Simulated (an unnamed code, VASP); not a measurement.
**One calculation of RbSn2, two programs**

```xyz
6
Lattice="0.0000 4.6663 4.6663 4.6663 0.0000 4.6663 4.6663 4.6663 0.0000" Properties=species:S:1:pos:R:3 pbc="T T T"
Rb    0.0000    0.0000    0.0000
Rb    2.3332    2.3332    2.3332
Sn    5.8329    5.8329    5.8329
Sn    5.8329    3.4997    3.4997
Sn    3.4997    3.4997    5.8329
Sn    3.4997    5.8329    3.4997
```

Alike in both runs: functional PBE; k mesh 8 × 8 × 8; occupations gaussian, width 0.1 eV; no spin polarisation.

The unnamed code relaxed the structure, and its values are those at the end. VASP's run is a single point on that final structure, the one shown.

|  | VASP | unnamed code |
| --- | --- | --- |
| version | VASP 6.6.1 | unnamed code |
| potentials or method | VASP PAW PBE potentials, release 64 (Rb_sv, Sn_d) | scalar-relativistic, plane waves, PAW |
| plane-wave cutoff (eV) | 520 | 420 |
| valence electrons in the cell | 74 | 74 |

|  | VASP | unnamed code | unnamed code less VASP |
| --- | --- | --- | --- |
| gap on the k mesh at the Fermi level (eV) | none | none | - |
| pressure (GPa) | 0.0 | 0.0 | +0.02 |

A gap of «none» marks a metal or a gap that the smearing closes.

Time and hardware:

- unnamed code: 75 s of wall time on 1 thread of an Arm Neoverse V2, started by `dft run input.yaml --threads 1 --pin off --max-ram 2560MiB --backend cpu --events-out ev --progress --plain --runs-dir out`.

Each run was timed once on a host shared with other jobs, which can slow it. The unnamed code's time covers its whole relaxation, of 5 steps. The unnamed code was a development build.
